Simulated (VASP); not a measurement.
# MgCd2O3 (P4/mmm) in VASP: a series of runs

MgCd2O3 is run at these levels: PBE; tasks: relaxation of cell and atoms.

All numbers are computed with VASP 6.6.1; they aren't measurements. Logs are shortened: lines on timing, memory, paths and dates and some standing lists are left out, and cuts for length are marked.

**1. The cell of the first run**

It takes space group P4/mmm (No. 123, tetragonal). The conventional cell has a = 4.356 Å, b = 4.356 Å, c = 5.922 Å, α = 90.00°, β = 90.00°, γ = 90.00°. Within 2.9 Å of Mg (site symmetry 4/mmm) lie 4 Cd at 2.18 Å. Within 2.9 Å of Cd (site symmetry mmm) lie 2 Mg at 2.18 Å and 2 O at 2.18 Å. Within 1.6 Å of O (site symmetry 4mm) lie 1 O at 1.18 Å. O (site symmetry 4/mmm) has 4 Cd at 2.18 Å and 2 O at 2.37 Å within 2.9 Å.

The cell was generated, and may not be a known phase.

**2. Relaxation of cell and atoms, PBE**

File INCAR:

```
  ALGO = Normal
  EDIFF = 1E-7
  EDIFFG = -0.08
  ENCUT = 600
  GGA = PE
  GGA_COMPAT = F
  IBRION = 2
  ISIF = 3
  ISMEAR = 0
  LASPH = T
  LCHARG = F
  LREAL = F
  LWAVE = F
  NELM = 120
  NELMIN = 4
  NSW = 36
  PREC = Accurate
  SIGMA = 0.15
```

File KPOINTS:

```
k-points
0
Gamma
  3 3 2
```

File POSCAR:

```
MgCd2O3
1.0
    4.3563925500      0.0000000000      0.0000000000
    0.0000000000      4.3563925500      0.0000000000
    0.0000000000      0.0000000000      5.9218427600
Mg Cd O
1 2 3
Direct
    0.0000000000      0.0000000000      0.0000000000
    0.0000000000      0.5000000000      0.0000000000
    0.5000000000      0.0000000000      0.0000000000
    0.5000000000      0.5000000000      0.4004877300
    0.5000000000      0.5000000000      0.5995122700
    0.5000000000      0.5000000000      0.0000000000
```

Potentials or basis: VASP PAW PBE potentials, release 64 (Mg, Cd, O).

Started as:

```sh
$ cat potpaw_PBE.64/Mg/POTCAR potpaw_PBE.64/Cd/POTCAR potpaw_PBE.64/O/POTCAR > POTCAR
$ mpirun -np 1 vasp_std > vasp.out
```

OUTCAR:

```text
EDIFF = 1E-7
   EDIFFG = -0.08
   ENCUT = 600
   GGA = PE
   IBRION = 2
   ISIF = 3
   ISMEAR = 0
   LASPH = T
   LREAL = F
   NELM = 120
   NELMIN = 4
   NSW = 36
   PREC = Accurate

 ion  position               nearest neighbor table
   1  0.000  0.000  0.000-   2 2.18   3 2.18   2 2.18   3 2.18
   2  0.000  0.500  0.000-   1 2.18   6 2.18   1 2.18   6 2.18   3 3.08   3 3.08   3 3.08   3 3.08

   3  0.500  0.000  0.000-   1 2.18   6 2.18   6 2.18   1 2.18   2 3.08   2 3.08   2 3.08   2 3.08

   4  0.500  0.500  0.400-   5 1.18
   5  0.500  0.500  0.600-   4 1.18
   6  0.500  0.500  0.000-   2 2.18   3 2.18   3 2.18   2 2.18

  LATTYP: Found a simple tetragonal cell.
 ALAT       =     4.3563925500
 C/A-ratio  =     1.3593455346

  Lattice vectors:

 A1 = (   4.3563925500,   0.0000000000,   0.0000000000)
 A2 = (   0.0000000000,   4.3563925500,   0.0000000000)
 A3 = (   0.0000000000,   0.0000000000,   5.9218427600)

Analysis of symmetry for initial positions (statically):
=====================================================================
 Subroutine PRICEL returns:
 Original cell was already a primitive cell.

 Routine SETGRP: Setting up the symmetry group for a
 simple tetragonal supercell.

 Subroutine GETGRP returns: Found 16 space group operations
 (whereof 16 operations were pure point group operations)
 out of a pool of 16 trial point group operations.

The static configuration has the point symmetry D_4h.

Analysis of symmetry for dynamics (positions and initial velocities):
=====================================================================
 Subroutine PRICEL returns:
 Original cell was already a primitive cell.

 Routine SETGRP: Setting up the symmetry group for a
 simple tetragonal supercell.

 Subroutine GETGRP returns: Found 16 space group operations
 (whereof 16 operations were pure point group operations)
 out of a pool of 16 trial point group operations.

The dynamic configuration has the point symmetry D_4h.

 Subroutine INISYM returns: Found 16 space group operations
 (whereof 16 operations are pure point group operations),
 and found     1 'primitive' translations

----------------------------------------------------------------------------------------

                                     Primitive cell

  volume of cell :     112.3857

  direct lattice vectors                    reciprocal lattice vectors
     4.356392550  0.000000000  0.000000000     0.229547725  0.000000000  0.000000000
     0.000000000  4.356392550  0.000000000     0.000000000  0.229547725  0.000000000
     0.000000000  0.000000000  5.921842760     0.000000000  0.000000000  0.168866355

  length of vectors
     4.356392550  4.356392550  5.921842760     0.229547725  0.229547725  0.168866355

  position of ions in fractional coordinates (direct lattice)
     0.000000000  0.000000000  0.000000000
     0.000000000  0.500000000  0.000000000
     0.500000000  0.000000000  0.000000000
     0.500000000  0.500000000  0.400487730
     0.500000000  0.500000000  0.599512270
     0.500000000  0.500000000  0.000000000

  ion indices of the primitive-cell ions
   primitive index   ion index
                 1           1
                 2           2
                 3           3
                 4           4
                 5           5
                 6           6

----------------------------------------------------------------------------------------

 KPOINTS: k-points

Automatic generation of k-mesh.
 Grid dimensions read from file:
 generate k-points for:    3    3    2

 Generating k-lattice:

  Cartesian coordinates                     Fractional coordinates (reciprocal lattice)
     0.076515908  0.000000000  0.000000000     0.333333333  0.000000000  0.000000000
     0.000000000  0.076515908  0.000000000     0.000000000  0.333333333  0.000000000
     0.000000000  0.000000000  0.084433177     0.000000000  0.000000000  0.500000000

  Length of vectors
     0.076515908  0.076515908  0.084433177

  Shift w.r.t. Gamma in fractional coordinates (k-lattice)
     0.000000000  0.000000000  0.000000000

 Subroutine IBZKPT returns following result:
 ===========================================

 Found      6 irreducible k-points:

 Following reciprocal coordinates:
            Coordinates               Weight
  0.000000  0.000000  0.000000      1.000000
  0.333333  0.000000  0.000000      4.000000
  0.333333  0.333333  0.000000      4.000000
  0.000000  0.000000  0.500000      1.000000
  0.333333  0.000000  0.500000      4.000000
  0.333333  0.333333  0.500000      4.000000
   k-points           NKPTS =      6   k-points in BZ     NKDIM =      6   number of bands    NBANDS=     26
   number of dos      NEDOS =    301   number of ions     NIONS =      6
   total plane-waves  NPLWV =  62208
   dimension x,y,z NGX =    36 NGY =   36 NGZ =   48
   dimension x,y,z NGXF=    72 NGYF=   72 NGZF=   96
   ions per type =               1   2   3
   NGX,Y,Z   is equivalent  to a cutoff of  13.74, 13.74, 13.48 a.u.
   NGXF,Y,Z  is equivalent  to a cutoff of  27.48, 27.48, 26.95 a.u.
 SYSTEM =  unknown system
   PREC   = accura    normal or accurate (medium, high low for compatibility)
   ISTART =      0    job   : 0-new  1-cont  2-samecut
   ICHARG =      2    charge: 1-file 2-atom 10-const
   ISPIN  =      1    spin polarized calculation?
   LNONCOLLINEAR =      F non collinear calculations
   LSORBIT =      F    spin-orbit coupling
   LASPH  =      T    aspherical Exc in radial PAW
   ENCUT  =  600.0 eV  44.10 Ry    6.64 a.u.   8.70  8.70 11.83*2*pi/ulx,y,z
   NELM   =    120;   NELMIN=  4; NELMDL= -5     # of ELM steps
   EDIFF  = 0.1E-06   stopping-criterion for ELM
   LREAL  =      F    real-space projection
   EDIFFG = -.8E-01   stopping-criterion for IOM
   NSW    =     36    number of steps for IOM
   IBRION =      2    ionic relax: 0-MD 1-quasi-New 2-CG
   NFREE  =      1    steps in history (QN), initial steepest desc. (CG)
   ISIF   =      3    stress and relaxation
   ISYM   =      2    0-nonsym 1-usesym 2-fastsym
   POTIM  = 0.5000    time-step for ionic-motion
   TEBEG  =    0.0;   TEEND  =   0.0 temperature during run
   PSTRESS=    0.0 pullay stress
   NELECT =      44.0000    total number of electrons
   NUPDOWN=      -1.0000    fix difference up-down
   EMIN   =  10.00;   EMAX   =-10.00  energy-range for DOS
   EFERMI =   0.00;   METHOD = LEGACY
   ISMEAR =     0;   SIGMA  =   0.15  broadening in eV -4-tet -1-fermi 0-gaus
   EFERMI_NEDOS =   21; number of points for ismear=-14 and -15
   IALGO  =     38    algorithm
   IMIX   =      4    mixing-type and parameters
     AMIX     =   0.40;   BMIX     =  1.00
     AMIX_MAG =   1.60;   BMIX_MAG =  1.00
  volume/ion in A,a.u.               =      18.73       126.40
  Fermi-wavevector in a.u.,A,eV,Ry     =   1.197628  2.263190 19.515025  1.434314
  Thomas-Fermi vector in A             =   2.333538
   LORBIT       =      0    0 simple, 1 ext, 2 COOP (PROOUT), +10 PAW based schemes
   GGA     = PE    functional components
   LHFCALC =     F    Hartree Fock is set to
   AEXX    =    0.0000 exact exchange contribution
   IVDW    =     0    specifies the selected vdW correction
   LEPSILON=     F    determine dielectric tensor
   LRPA    =     F    only Hartree local field effects (RPA)
 conjugate gradient relaxation of ions
 non-spin polarized calculation
 Gauss-broadening in eV      SIGMA  =   0.15
  energy-cutoff  :      600.00
  volume of cell :      112.39
 maximum number of plane-waves:      3776
 NGX is ok and might be reduce to    36

--------------------------------------- Ionic step        1  -------------------------------------------

 number of electron      43.9999987 magnetization

 Free energy of the ion-electron system (eV)
  ---------------------------------------------------
  ext. energy  EPLUGINS =         0.00000000
  ---------------------------------------------------
  free energy    TOTEN  =       -10.27082029 eV

  energy without entropy =      -10.16439758  energy(sigma->0) =      -10.21760894

 E-fermi :   1.5617     XC(G=0):  -8.6537

 val. band max:        1.5349397139   @ k =   0.3333   0.3333   0.0000
 cond. band min:       1.5668250251   @ k =   0.0000   0.0000   0.5000
 fundamental gap:      0.0318853112
 Fermi energy:         1.5617018687

 k-point     1 :       0.0000    0.0000    0.0000
  band No.  band energies     occupation
      1     -25.9730      2.00000
      2     -17.2531      2.00000
      3     -12.4330      2.00000
      4      -9.7677      2.00000
      5      -9.3010      2.00000
      6      -8.6751      2.00000
[... 276 lines left out ...]
  FREE ENERGIE OF THE ION-ELECTRON SYSTEM (eV)
  ---------------------------------------------------
  free  energy   TOTEN  =       -11.8980890505 eV

  energy  without entropy=      -11.7508273989  energy(sigma->0) =      -11.82445822

[... ionic steps 4 to 16 ...]

--------------------------------------- Ionic step       17  -------------------------------------------

 number of electron      44.0000001 magnetization

------------------------ aborting loop because EDIFF is reached ----------------------------------------

  FORCE on cell =-STRESS in cart. coord.  units (eV):
  Direction    XX          YY          ZZ          XY          YZ          ZX
  --------------------------------------------------------------------------------------
  -------------------------------------------------------------------------------------
  Total       -0.1336986     -0.1336986     -0.3083439      0.0000000      0.0000000      0.0000000
  in kB       -1.1395190     -1.1395190     -2.6280282      0.0000000      0.0000000      0.0000000
  external PRESSURE =      -1.6356887 kB  Pullay stress =       0.0000000 kB
[... 65 lines left out ...]
  energy  without entropy=      -14.8645177406  energy(sigma->0) =      -14.95663185

--------------------------------------- Ionic step       19  -------------------------------------------

 number of electron      44.0000000 magnetization

 Free energy of the ion-electron system (eV)
  ---------------------------------------------------
  ext. energy  EPLUGINS =         0.00000000
  ---------------------------------------------------
  free energy    TOTEN  =       -15.04877189 eV

  energy without entropy =      -14.86447349  energy(sigma->0) =      -14.95662269

 E-fermi :  -1.3365     XC(G=0):  -6.5799

 val. band max:       -1.3382135786   @ k =   0.3333   0.0000   0.0000
 cond. band min:      -1.3352261241   @ k =   0.3333   0.3333   0.5000
 fundamental gap:      0.0029874545
 Fermi energy:        -1.3365030209

 k-point     1 :       0.0000    0.0000    0.0000
  band No.  band energies     occupation
      1     -26.3705      2.00000
      2     -17.2517      2.00000
      3     -15.2002      2.00000
      4     -10.2954      2.00000
      5      -9.8701      2.00000
      6      -9.8448      2.00000
[... 196 lines left out ...]
  FREE ENERGIE OF THE ION-ELECTRON SYSTEM (eV)
  ---------------------------------------------------
  free  energy   TOTEN  =       -15.0487718864 eV

  energy  without entropy=      -14.8644734870  energy(sigma->0) =      -14.95662269

 reached required accuracy - stopping structural energy minimisation
```

Wall time 10 min (1 thread of Intel Xeon (Emerald Rapids), shared host); peak memory 0.25 GiB.

Results:

* Free energy: -15.0488 eV
* Relaxed volume: 31.30 Å³/atom
* Relaxed cell: a = 5.153 Å, b = 5.153 Å, c = 7.071 Å, α = 90.00°, β = 90.00°, γ = 90.00°
* Space group after relaxing (to 0.1 Å): P4/mmm (No. 123)
* Energy gained by relaxing: 796.3 meV/atom
* Ionic steps: 19
* Pressure after relaxing: -0.1 GPa
* Largest force after relaxing: 0.030 eV/Å
* Band gap on the k mesh: zero (bands 22 and 23 overlap by 0.10 eV)

Forces on the atoms (eV/Å):
```
Mg   0.000  0.000  0.000
Cd   0.000  0.000  0.000
Cd   0.000  0.000  0.000
O    0.000  0.000 -0.030
O    0.000  0.000  0.030
O    0.000  0.000  0.000
```

The path:
| step | energy change (eV) | largest force (eV/Å) | pressure (GPa) | volume (Å³) |
| --- | --- | --- | --- | --- |
| 1 | 0.0000 | 7.5558 | 33.22 | 112.39 |
| 2 | -1.1770 | 1.2086 | -4.84 | 187.72 |
| 3 | -1.6273 | 2.4773 | -3.09 | 174.73 |
| 4 | -1.9410 | 3.4751 | -1.47 | 165.36 |
| 5 | -2.5472 | 5.1140 | 7.05 | 137.22 |
| 6 | -4.4941 | 0.8177 | 0.77 | 170.12 |
| 7 | -4.5126 | 0.5984 | 0.78 | 166.83 |
| 8 | -4.5134 | 0.3553 | 0.77 | 167.45 |
| 9 | -4.5961 | 0.0360 | 0.60 | 171.24 |
| 10 | -4.7109 | 1.9398 | 0.59 | 182.57 |
| 11 | -4.7396 | 1.2023 | 0.24 | 183.98 |
| 12 | -4.7652 | 0.6887 | -0.69 | 188.21 |
| 13 | -4.7668 | 0.3584 | -0.52 | 187.40 |
| 14 | -4.7668 | 0.3196 | -0.51 | 187.31 |
| 15 | -4.7688 | 0.3042 | -0.47 | 187.38 |
| 16 | -4.7736 | 0.2536 | -0.37 | 187.59 |
| 17 | -4.7777 | 0.1378 | -0.16 | 187.98 |
| 18 | -4.7779 | 0.0803 | -0.07 | 187.72 |
| 19 | -4.7780 | 0.0304 | -0.09 | 187.78 |

Final structure:
```
CELL_PARAMETERS angstrom
5.15332 0.00000 0.00000
0.00000 5.15332 0.00000
0.00000 0.00000 7.07098
ATOMIC_POSITIONS crystal
Mg 0.00000 0.00000 0.00000
Cd 0.00000 0.50000 0.00000
Cd 0.50000 0.00000 0.00000
O 0.50000 0.50000 0.41046
O 0.50000 0.50000 0.58954
O 0.50000 0.50000 0.00000
```

Caveat: the k points lie up to 0.44 Å⁻¹ apart in the final cell; the standard files for N, O and F lose accuracy on very short bonds; the volume moved by over 15 % at a fixed basis, so the end points are rough; semilocal functionals underestimate gaps, and a narrow one can read as zero.

**3. Relaxation of cell and atoms, PBE**

This run uses another cell than the first one, of 18.88 Å³/atom.

File INCAR:

```
ALGO = Normal
EDIFF = 1E-7
EDIFFG = -0.08
ENCUT = 600
GGA = PE
GGA_COMPAT = F
IBRION = 2
ISIF = 3
ISMEAR = 0
LASPH = T
LCHARG = F
LREAL = F
LWAVE = F
NELM = 120
NELMIN = 4
NSW = 36
PREC = Accurate
SIGMA = 0.15
```

KPOINTS is that of step 2.

File POSCAR:

```
MgCd2O3
1.0
    3.9090596200      0.0000000000      0.0000000000
    0.0000000000      3.9090596200      0.0000000000
    0.0000000000      0.0000000000      7.4138432100
Mg Cd O
1 2 3
Direct
    0.0000000000      0.0000000000      0.5000000000
    0.5000000000      0.5000000000      0.0000000000
    0.5000000000      0.5000000000      0.5000000000
    0.0000000000      0.0000000000      0.2671059800
    0.0000000000      0.0000000000      0.7328940200
    0.0000000000      0.0000000000      0.0000000000
```

Potentials or basis: VASP PAW PBE potentials, release 64 (Mg, Cd, O).

Started as:

```sh
$ cat potpaw_PBE.64/Mg/POTCAR potpaw_PBE.64/Cd/POTCAR potpaw_PBE.64/O/POTCAR > POTCAR
$ mpirun -np 1 vasp_std > vasp.out
```

OUTCAR:

```text
EDIFF = 1E-7
   EDIFFG = -0.08
   ENCUT = 600
   GGA = PE
   IBRION = 2
   ISIF = 3
   ISMEAR = 0
   LASPH = T
   LREAL = F
   NELM = 120
   NELMIN = 4
   NSW = 36
   PREC = Accurate

 ion  position               nearest neighbor table
   1  0.000  0.000  0.500-   4 1.73   5 1.73   3 2.76   3 2.76   3 2.76   3 2.76
   2  0.500  0.500  0.000-   6 2.76   6 2.76   6 2.76   6 2.76   3 3.71   3 3.71
   3  0.500  0.500  0.500-   1 2.76   1 2.76   1 2.76   1 2.76   2 3.71   2 3.71
   4  0.000  0.000  0.267-   1 1.73
   5  0.000  0.000  0.733-   1 1.73
   6  0.000  0.000  0.000-   2 2.76   2 2.76   2 2.76   2 2.76

  LATTYP: Found a simple tetragonal cell.
 ALAT       =     3.9090596200
 C/A-ratio  =     1.8965797227

  Lattice vectors:

[... 175 lines left out ...]
  --------------------------------------------------------------------------------------
  -------------------------------------------------------------------------------------
  Total       -3.6755345     -3.6755345      4.3769782      0.0000000      0.0000000      0.0000000
  in kB      -51.9808164    -51.9808164     61.9009028      0.0000000      0.0000000      0.0000000
  external PRESSURE =     -14.0202433 kB  Pullay stress =       0.0000000 kB
[... 187 lines left out ...]
--------------------------------------- Ionic step        6  -------------------------------------------

 number of electron      44.0000005 magnetization

 Free energy of the ion-electron system (eV)
  ---------------------------------------------------
  ext. energy  EPLUGINS =         0.00000000
  ---------------------------------------------------
  free energy    TOTEN  =       -17.76139054 eV

  energy without entropy =      -17.73614275  energy(sigma->0) =      -17.74876664

 E-fermi :   1.0255     XC(G=0):  -9.6796

 val. band max:        1.0064462244   @ k =   0.3333   0.3333   0.0000
 cond. band min:       2.0653127214   @ k =   0.3333   0.0000   0.5000
 fundamental gap:      1.0588664970
 Fermi energy:         1.0254990616

 k-point     1 :       0.0000    0.0000    0.0000
  band No.  band energies     occupation
      1     -17.5079      2.00000
      2     -15.4228      2.00000
      3     -14.3851      2.00000
      4      -8.1100      2.00000
      5      -7.9254      2.00000
      6      -7.8900      2.00000
[... 196 lines left out ...]
  FREE ENERGIE OF THE ION-ELECTRON SYSTEM (eV)
  ---------------------------------------------------
  free  energy   TOTEN  =       -17.7613905389 eV

  energy  without entropy=      -17.7361427488  energy(sigma->0) =      -17.74876664

 reached required accuracy - stopping structural energy minimisation
```

OSZICAR:

```text
N       E                     dE             d eps       ncg     rms          rms(c)
DAV:   1     0.342178836700E+03    0.34218E+03   -0.23878E+04   312   0.175E+03
DAV:   2     0.695291717650E+01   -0.33523E+03   -0.32515E+03   370   0.398E+02
DAV:   3    -0.244242869020E+02   -0.31377E+02   -0.30864E+02   382   0.111E+02
[... 73 lines left out ...]
DAV:   6    -0.177613865152E+02    0.57447E-04   -0.28149E-04   382   0.110E-01    0.197E-02
DAV:   7    -0.177613898183E+02   -0.33031E-05   -0.25200E-05   320   0.335E-02    0.865E-03
DAV:   8    -0.177613903575E+02   -0.53916E-06   -0.23895E-06   366   0.105E-02    0.257E-03
DAV:   9    -0.177613905263E+02   -0.16881E-06   -0.37778E-07   324   0.385E-03    0.833E-04
DAV:  10    -0.177613905389E+02   -0.12591E-07   -0.48644E-08   156   0.155E-03
   6 F= -.17761391E+02 E0= -.17748767E+02  d E =-.109602E-01
```

It took 2.3 min on 1 thread of Intel Xeon 8481C, shared host; peak memory 0.25 GiB.

Results:

```yaml
Free_energy: -17.7614 eV
Relaxed_volume: 16.80 Å³/atom
Relaxed_cell: a = 3.689 Å, b = 3.689 Å, c = 7.410 Å, α = 90.00°, β = 90.00°, γ = 90.00°
Space_group_after_relaxing_to_0.1_Å: P4/mmm (No. 123)
Energy_gained_by_relaxing: 90.3 meV/atom
Ionic_steps: 6
Pressure_after_relaxing: 0.0 GPa
Largest_force_after_relaxing: 0.037 eV/Å
Band_gap_on_the_k_mesh: zero (bands 22 and 23 overlap by 0.50 eV)
```

Forces in eV/Å, atoms in the order of the input:
```
Mg   0.000  0.000  0.000
Cd   0.000  0.000  0.000
Cd   0.000  0.000  0.000
O    0.000  0.000 -0.037
O    0.000  0.000  0.037
O    0.000  0.000  0.000
```

Step by step:
| step | energy change (eV) | largest force (eV/Å) | pressure (GPa) | volume (Å³) |
| --- | --- | --- | --- | --- |
| 1 | 0.0000 | 2.8903 | -1.40 | 113.29 |
| 2 | -0.3255 | 0.9450 | -5.30 | 110.45 |
| 3 | -0.3755 | 0.1409 | -4.71 | 111.33 |
| 4 | -0.5272 | 0.3813 | -1.11 | 102.71 |
| 5 | -0.5306 | 0.4344 | -0.40 | 101.43 |
| 6 | -0.5415 | 0.0375 | 0.04 | 100.83 |

Final structure:
```
Mg Cd O
1.0
     3.68891    0.00000    0.00000
     0.00000    3.68891    0.00000
     0.00000    0.00000    7.40951
Mg Cd O
1 2 3
Direct
  0.00000 0.00000 0.50000
  0.50000 0.50000 0.00000
  0.50000 0.50000 0.50000
  0.00000 0.00000 0.25283
  0.00000 0.00000 0.74717
  0.00000 0.00000 0.00000
```

Caveat: the k points lie up to 0.57 Å⁻¹ apart in the final cell, too coarse for converged energies and pressures of a metal; semilocal functionals underestimate gaps, and a narrow one can read as zero; the relaxation stopped at a loose force limit of 0.08 eV/Å, so its end isn't a converged minimum.

The gap in the log of VASP goes by the Fermi energy; the results here count the filled bands.